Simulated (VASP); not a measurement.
# GaAs (F-43m) in VASP: single point with r2SCAN

Aim: the single point of GaAs with r2SCAN.

Program: VASP 6.6.1. These are calculated values, not measurements. Logs are shortened: lines on timing, memory, paths and dates and some standing lists are left out, and cuts for length are marked.

### 1 The cell of the first run

It takes space group F-43m (No. 216, cubic). The conventional cell has a = 5.603 Å, b = 5.603 Å, c = 5.603 Å, α = 90.00°, β = 90.00°, γ = 90.00°. Ga (site symmetry -43m) has 4 As at 2.43 Å within 3.2 Å. As (site symmetry -43m) has 4 Ga at 2.43 Å within 3.2 Å.

### 2 Single point, r2SCAN

File POSCAR:

```
GaAs
1.0
    0.0000000000      2.8016907960      2.8016907960
    2.8016907960      0.0000000000      2.8016907960
    2.8016907960      2.8016907960      0.0000000000
Ga As
1 1
Direct
    0.0000000000      0.0000000000      0.0000000000
    0.7500000000      0.7500000000      0.7500000000
```

File INCAR.step1:

```
SYSTEM = GaAs
ALGO = Normal
EDIFF = 1E-5
ENCUT = 550
GGA = PE
GGA_COMPAT = .FALSE.
ISMEAR = 0
LASPH = .TRUE.
LCHARG = .FALSE.
LREAL = .FALSE.
LWAVE = .TRUE.
NBANDS = 16
NELM = 120
PREC = Accurate
SIGMA = 0.02
```

File INCAR.step2:

```
SYSTEM = GaAs
ALGO = Normal
EDIFF = 1E-6
ENCUT = 550
GGA_COMPAT = .FALSE.
ISIF = 2
ISMEAR = 0
ISTART = 1
LASPH = .TRUE.
LCHARG = .FALSE.
LMIXTAU = .TRUE.
LREAL = .FALSE.
LWAVE = .FALSE.
METAGGA = R2SCAN
NBANDS = 16
NELM = 120
PREC = Accurate
SIGMA = 0.02
```

File KPOINTS:

```
k-points
0
G
  12 12 12
  0 0 0
```

Potentials or basis: VASP PAW PBE potentials, release 64 (Ga_d, As).

Command:

```sh
cat potpaw_PBE.64/Ga_d/POTCAR potpaw_PBE.64/As/POTCAR > POTCAR
cp INCAR.step1 INCAR
mpirun -np 1 vasp_std > vasp.out
cp INCAR.step2 INCAR
mpirun -np 1 vasp_std > vasp.out
```

OUTCAR:

```text
SYSTEM = GaAs
   EDIFF = 1E-6
   ENCUT = 550
   ISIF = 2
   ISMEAR = 0
   ISTART = 1
   LASPH = .TRUE.
   LREAL = .FALSE.
   METAGGA = R2SCAN
   NELM = 120
   PREC = Accurate

 ion  position               nearest neighbor table
   1  0.000  0.000  0.000-   2 2.43   2 2.43   2 2.43   2 2.43
   2  0.750  0.750  0.750-   1 2.43   1 2.43   1 2.43   1 2.43

  LATTYP: Found a face centered cubic cell.
 ALAT       =     5.6033815920

  Lattice vectors:

 A1 = (   0.0000000000,   2.8016907960,   2.8016907960)
 A2 = (   2.8016907960,   0.0000000000,   2.8016907960)
 A3 = (   2.8016907960,   2.8016907960,   0.0000000000)

Analysis of symmetry for initial positions (statically):
=====================================================================
 Subroutine PRICEL returns:
 Original cell was already a primitive cell.

 Routine SETGRP: Setting up the symmetry group for a
 face centered cubic supercell.

 Subroutine GETGRP returns: Found 24 space group operations
 (whereof 24 operations were pure point group operations)
 out of a pool of 48 trial point group operations.

The static configuration has the point symmetry T_d .

Analysis of symmetry for dynamics (positions and initial velocities):
=====================================================================
 Subroutine PRICEL returns:
 Original cell was already a primitive cell.

 Routine SETGRP: Setting up the symmetry group for a
 face centered cubic supercell.

 Subroutine GETGRP returns: Found 24 space group operations
 (whereof 24 operations were pure point group operations)
 out of a pool of 48 trial point group operations.

The dynamic configuration has the point symmetry T_d .

 Subroutine INISYM returns: Found 24 space group operations
 (whereof 24 operations are pure point group operations),
 and found     1 'primitive' translations

----------------------------------------------------------------------------------------

                                     Primitive cell

  volume of cell :      43.9836

  direct lattice vectors                    reciprocal lattice vectors
     0.000000000  2.801690796  2.801690796    -0.178463662  0.178463662  0.178463662
     2.801690796  0.000000000  2.801690796     0.178463662 -0.178463662  0.178463662
     2.801690796  2.801690796  0.000000000     0.178463662  0.178463662 -0.178463662

  length of vectors
     3.962189121  3.962189121  3.962189121     0.309108130  0.309108130  0.309108130

  position of ions in fractional coordinates (direct lattice)
     0.000000000  0.000000000  0.000000000
     0.750000000  0.750000000  0.750000000

  ion indices of the primitive-cell ions
   primitive index   ion index
                 1           1
                 2           2

----------------------------------------------------------------------------------------

 KPOINTS: k-points

Automatic generation of k-mesh.
 Grid dimensions read from file:
 generate k-points for:   12   12   12

 Generating k-lattice:

  Cartesian coordinates                     Fractional coordinates (reciprocal lattice)
    -0.014871972  0.014871972  0.014871972     0.083333333  0.000000000  0.000000000
     0.014871972 -0.014871972  0.014871972     0.000000000  0.083333333  0.000000000
     0.014871972  0.014871972 -0.014871972     0.000000000  0.000000000  0.083333333

  Length of vectors
     0.025759011  0.025759011  0.025759011

  Shift w.r.t. Gamma in fractional coordinates (k-lattice)
     0.000000000  0.000000000  0.000000000

 Subroutine IBZKPT returns following result:
 ===========================================

 Found     72 irreducible k-points:

 Following reciprocal coordinates:
            Coordinates               Weight
  0.000000  0.000000  0.000000      1.000000
  0.083333  0.000000  0.000000      8.000000
  0.166667  0.000000  0.000000      8.000000
  0.250000  0.000000  0.000000      8.000000
  0.333333  0.000000  0.000000      8.000000
  0.416667  0.000000  0.000000      8.000000
[... 16 lines left out ...]
  0.500000  0.166667  0.000000     24.000000
 -0.416667  0.166667  0.000000     24.000000
 [... further k-points ...]
   k-points           NKPTS =     72   k-points in BZ     NKDIM =     72   number of bands    NBANDS=     16
   number of dos      NEDOS =    301   number of ions     NIONS =      2
   total plane-waves  NPLWV =  27000
   dimension x,y,z NGX =    30 NGY =   30 NGZ =   30
   dimension x,y,z NGXF=    60 NGYF=   60 NGZF=   60
   ions per type =               1   1
   NGX,Y,Z   is equivalent  to a cutoff of  12.59, 12.59, 12.59 a.u.
   NGXF,Y,Z  is equivalent  to a cutoff of  25.17, 25.17, 25.17 a.u.
 SYSTEM =  GaAs
   PREC   = accura    normal or accurate (medium, high low for compatibility)
   ISTART =      1    job   : 0-new  1-cont  2-samecut
   ICHARG =      0    charge: 1-file 2-atom 10-const
   ISPIN  =      1    spin polarized calculation?
   LNONCOLLINEAR =      F non collinear calculations
   LSORBIT =      F    spin-orbit coupling
   LASPH  =      T    aspherical Exc in radial PAW
   ENCUT  =  550.0 eV  40.42 Ry    6.36 a.u.   7.58  7.58  7.58*2*pi/ulx,y,z
   NELM   =    120;   NELMIN=  2; NELMDL=  0     # of ELM steps
   EDIFF  = 0.1E-05   stopping-criterion for ELM
   LREAL  =      F    real-space projection
   EDIFFG = 0.1E-04   stopping-criterion for IOM
   NSW    =      0    number of steps for IOM
   IBRION =     -1    ionic relax: 0-MD 1-quasi-New 2-CG
   NFREE  =      0    steps in history (QN), initial steepest desc. (CG)
   ISIF   =      2    stress and relaxation
   ISYM   =      2    0-nonsym 1-usesym 2-fastsym
   POTIM  = 0.5000    time-step for ionic-motion
   TEBEG  =    0.0;   TEEND  =   0.0 temperature during run
   PSTRESS=    0.0 pullay stress
   NELECT =      18.0000    total number of electrons
   NUPDOWN=      -1.0000    fix difference up-down
   EMIN   =  10.00;   EMAX   =-10.00  energy-range for DOS
   EFERMI =   0.00;   METHOD = LEGACY
   ISMEAR =     0;   SIGMA  =   0.02  broadening in eV -4-tet -1-fermi 0-gaus
   EFERMI_NEDOS =   21; number of points for ismear=-14 and -15
   IALGO  =     38    algorithm
   IMIX   =      4    mixing-type and parameters
     AMIX     =   0.40;   BMIX     =  1.00
     AMIX_MAG =   1.60;   BMIX_MAG =  1.00
  volume/ion in A,a.u.               =      21.99       148.41
  Fermi-wavevector in a.u.,A,eV,Ry     =   1.215445  2.296859 20.099990  1.477308
  Thomas-Fermi vector in A             =   2.350832
   LORBIT       =      0    0 simple, 1 ext, 2 COOP (PROOUT), +10 PAW based schemes
   METAGGA = R2SCAN    functional components
   LHFCALC =     F    Hartree Fock is set to
   AEXX    =    0.0000 exact exchange contribution
   IVDW    =     0    specifies the selected vdW correction
   LEPSILON=     F    determine dielectric tensor
   LRPA    =     F    only Hartree local field effects (RPA)
 non-spin polarized calculation
 Gauss-broadening in eV      SIGMA  =   0.02
  energy-cutoff  :      550.00
  volume of cell :       43.98
 maximum number of plane-waves:      1308
   NGX = 15   NGY = 15   NGZ = 15

 number of electron      18.0000013 magnetization

 Free energy of the ion-electron system (eV)
  ---------------------------------------------------
  ext. energy  EPLUGINS =         0.00000000
  ---------------------------------------------------
  free energy    TOTEN  =       -27.04367697 eV

  energy without entropy =      -27.04367697  energy(sigma->0) =      -27.04367697

 E-fermi :   4.1071     XC(G=0): -10.3856

 val. band max:        3.9353514415   @ k =   0.0000   0.0000   0.0000
 cond. band min:       5.1497872131   @ k =   0.0000   0.0000   0.0000
 fundamental gap:      1.2144357716
 Fermi energy:         4.1070504456

 k-point     1 :       0.0000    0.0000    0.0000
  band No.  band energies     occupation
      1     -11.3470      2.00000
      2     -11.3470      2.00000
      3     -11.3470      2.00000
      4     -11.2500      2.00000
      5     -11.2500      2.00000
      6      -9.4782      2.00000
[... 8 lines left out ...]
     15      14.6318      0.00000
     16      14.6318      0.00000

 k-point     2 :       0.0833    0.0000    0.0000
  band No.  band energies     occupation
      1     -11.3554      2.00000
      2     -11.3451      2.00000
      3     -11.3451      2.00000
      4     -11.2501      2.00000
      5     -11.2501      2.00000
      6      -9.3881      2.00000
[... 8 lines left out ...]
     15      14.0992      0.00000
     16      14.0992      0.00000

 k-point     3 :       0.1667    0.0000    0.0000
  band No.  band energies     occupation
      1     -11.3765      2.00000
      2     -11.3400      2.00000
      3     -11.3400      2.00000
      4     -11.2502      2.00000
      5     -11.2502      2.00000
      6      -9.1264      2.00000
[... 8 lines left out ...]
     15      13.5352      0.00000
     16      13.6512      0.00000

 k-point     4 :       0.2500    0.0000    0.0000
  band No.  band energies     occupation
      1     -11.4021      2.00000
      2     -11.3337      2.00000
      3     -11.3337      2.00000
      4     -11.2497      2.00000
      5     -11.2497      2.00000
      6      -8.7191      2.00000
[... 8 lines left out ...]
     15      13.5315      0.00000
     16      13.6043      0.00000
[... 324 lines left out ...]
 k-point    22 :       0.4167    0.1667    0.0000
  band No.  band energies     occupation
      1     -11.4429      2.00000
      2     -11.3199      2.00000
      3     -11.3158      2.00000
      4     -11.2579      2.00000
      5     -11.2429      2.00000
      6      -7.7893      2.00000
[... 8 lines left out ...]
     15      15.7358      0.00000
     16      16.4928      0.00000

 k-point    23 :       0.5000    0.1667    0.0000
  band No.  band energies     occupation
      1     -11.4510      2.00000
      2     -11.3187      2.00000
      3     -11.3143      2.00000
      4     -11.2546      2.00000
      5     -11.2440      2.00000
      6      -7.3971      2.00000
[... 8 lines left out ...]
     15      16.4414      0.00000
     16      16.6391      0.00000

 k-point    24 :      -0.4167    0.1667    0.0000
  band No.  band energies     occupation
      1     -11.4512      2.00000
      2     -11.3188      2.00000
      3     -11.3154      2.00000
      4     -11.2511      2.00000
      5     -11.2469      2.00000
      6      -7.3330      2.00000
[... 8 lines left out ...]
     15      15.0034      0.00000
     16      15.9015      0.00000

 [... further k-points ...]
[... 5 lines left out ...]
  --------------------------------------------------------------------------------------
  -------------------------------------------------------------------------------------
  Total        0.7558684      0.7558684      0.7558684     -0.0000000      0.0000000      0.0000000
  in kB       27.5338007     27.5338007     27.5338007     -0.0000000      0.0000000      0.0000000
  external PRESSURE =      27.5338007 kB  Pullay stress =       0.0000000 kB

 VOLUME and BASIS-vectors are now :
 -----------------------------------------------------------------------------
  energy-cutoff  :      550.00
  volume of cell :       43.98
      direct lattice vectors                 reciprocal lattice vectors
     0.000000000  2.801690796  2.801690796    -0.178463662  0.178463662  0.178463662
     2.801690796  0.000000000  2.801690796     0.178463662 -0.178463662  0.178463662
     2.801690796  2.801690796  0.000000000     0.178463662  0.178463662 -0.178463662

 POSITION                                       TOTAL-FORCE (eV/Angst)
 -----------------------------------------------------------------------------------
      0.00000      0.00000      0.00000         0.000000      0.000000      0.000000
      4.20254      4.20254      4.20254        -0.000000     -0.000000     -0.000000
 -----------------------------------------------------------------------------------
    total drift:                                0.000002      0.000002      0.000002

  FREE ENERGIE OF THE ION-ELECTRON SYSTEM (eV)
  ---------------------------------------------------
  free  energy   TOTEN  =       -27.0436769659 eV

  energy  without entropy=      -27.0436769659  energy(sigma->0) =      -27.04367697
```

Run time: 3 min. Hardware: 1 thread of Intel Xeon (Emerald Rapids), shared host; peak memory 0.21 GiB.

Results:

```yaml
Free_energy: -27.0437 eV
Pressure: 2.8 GPa
Band_gap_on_the_k_mesh: 1.21 eV
```

Caveat: the PAW data sets were made with another functional, which shifts forces and pressure a little.
